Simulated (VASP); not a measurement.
Hf5S2 (an interface model), 21 atoms in the cell. The cell holds layers of an interface, 21 atoms: a = 6.349 Å, b = 6.349 Å, c = 24.787 Å, α = 90.00°, β = 90.00°, γ = 120.00°. 

| Item | Value |
| --- | --- |
| Program | VASP 6.6.1 |
| Task | single point |
| Functional | PBE |
| Dispersion | D3(BJ) |
| Potentials or basis | VASP PAW PBE potentials, release 64 (Hf_pv, S) |
| Cutoff | 400 eV |
| k mesh | 4 × 4 × 1 |
| Occupations | methfessel-paxton, width 0.1 eV |
| Spin | no spin polarisation |
| Dipole correction | yes |
| Further INCAR settings | ALGO = Normal; EDIFF = 1e-06; NBANDS = 109; NELMDL = -8 |

Potentials or basis: VASP PAW PBE potentials, release 64 (Hf_pv, S).

Command:

```sh
$ cat potpaw_PBE.64/Hf_pv/POTCAR potpaw_PBE.64/S/POTCAR > POTCAR
$ mpirun -np 1 vasp_std > vasp.out
```

Hardware: 1 thread of Intel Xeon 8259CL, on a shared host.

**Question.** How long does it take, and how much memory?

**Answer.** Wall time 54 min on 1 thread of Intel Xeon 8259CL, on a shared host, peak memory 0.68 GiB. Counts: scf iterations 54, k points 4.
